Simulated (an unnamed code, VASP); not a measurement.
AlN in VASP and in the unnamed code

Contents of INCAR:

```
  PREC = Accurate
  ENCUT = 520
  EDIFF = 1E-8
  ISMEAR = -1
  SIGMA = 0.02
  LREAL = False
  LASPH = True
  NELM = 80
  ALGO = Normal
  ISIF = 2
  LWAVE = False
  LCHARG = False
  GGA = PE
  LEFG = True
  NBANDS = 16
```

Contents of KPOINTS:

```
regular mesh
0
Gamma
  11 11 6
```

Contents of POSCAR:

```
AlN
1.0
    3.1110021516     -0.0466650323     -0.0466650323
   -1.5959141792      2.7175394106     -0.0170805873
   -0.0746700000     -0.0746700000      4.9780000000
Al N
2 2
Direct
    0.3333333333      0.6666666667      0.0000000000
    0.6666666667      0.3333333333      0.5000000000
    0.3333333333      0.6666666667      0.3850000000
    0.6666666667      0.3333333333      0.8850000000
```

Input for the unnamed code:

```yaml
crystal:
  lattice:
    - [3.1110021516, -0.0466650323, -0.0466650323]
    - [-1.5959141792, 2.7175394106, -0.0170805873]
    - [-0.07467, -0.07467, 4.978]
  atoms:
    - { symbol: Al, position: [0.3333333333, 0.6666666667, 0.0] }
    - { symbol: Al, position: [0.6666666667, 0.3333333333, 0.5] }
    - { symbol: "N", position: [0.3333333333, 0.6666666667, 0.385] }
    - { symbol: "N", position: [0.6666666667, 0.3333333333, 0.885] }
kpoints:
  mp_grid: { grid: [11, 11, 6] }
scf:
  occupations: { method: fermi_dirac, width: 0.02 }
hamiltonian:
  xc: pbe
  pseudopotentials: { kind: all_electron, datasets: crystal }
output:
  forces: true
  stress: true
  eigenvalues: true
  efg: { contact_densities: true }
```

Change from the starting cell: equal xy, yz and zx shear strains of -3 %, crystal datasets.

Alike in both runs: task electric field gradients; functional PBE; k mesh 11 × 11 × 6; occupations fermi-dirac, width 0.02 eV; no spin polarisation.

|  | VASP | unnamed code |
| --- | --- | --- |
| version | VASP 6.6.1 | unnamed code |
| potentials or method | VASP PAW PBE potentials, release 64 (Al, N), cutoff 520 eV | all-electron PAW with datasets made for the crystal, scalar-relativistic |

|  | VASP | unnamed code | unnamed code less VASP |
| --- | --- | --- | --- |
| gap on the k mesh at the Fermi level (eV) | 4.09 | 4.09 | -0.003 |
| pressure (GPa) | 4.1 | 4.2 | +0.17 |
| traceless stress, the component that is largest in VASP (GPa) | 5.43 | 5.39 | -0.045 |
| rms of the force components (eV/Å) | 0.276 | 0.275 | -0.0011 |
| size of Vzz on the site where it differs most (V/Å²) | 11.7 | 10.9 | -0.86 |

Atom by atom the forces differ by 0.001 eV/Å (rms over components). The unnamed code ran all-electron here, and VASP with PAW potentials.

How long it took:

- unnamed code: 35 s of wall time on 1 thread of an Intel Xeon 6975P-C (Granite Rapids), started by `dft run input.yaml --threads 1 --pin off --max-ram 4096MiB --backend cpu --events-out ev --progress --plain --runs-dir out`.

Each run was timed once on a host shared with other jobs, which can slow it. A time includes anything else that the run computed. The unnamed code was a development build. These times show the scale of the cost.
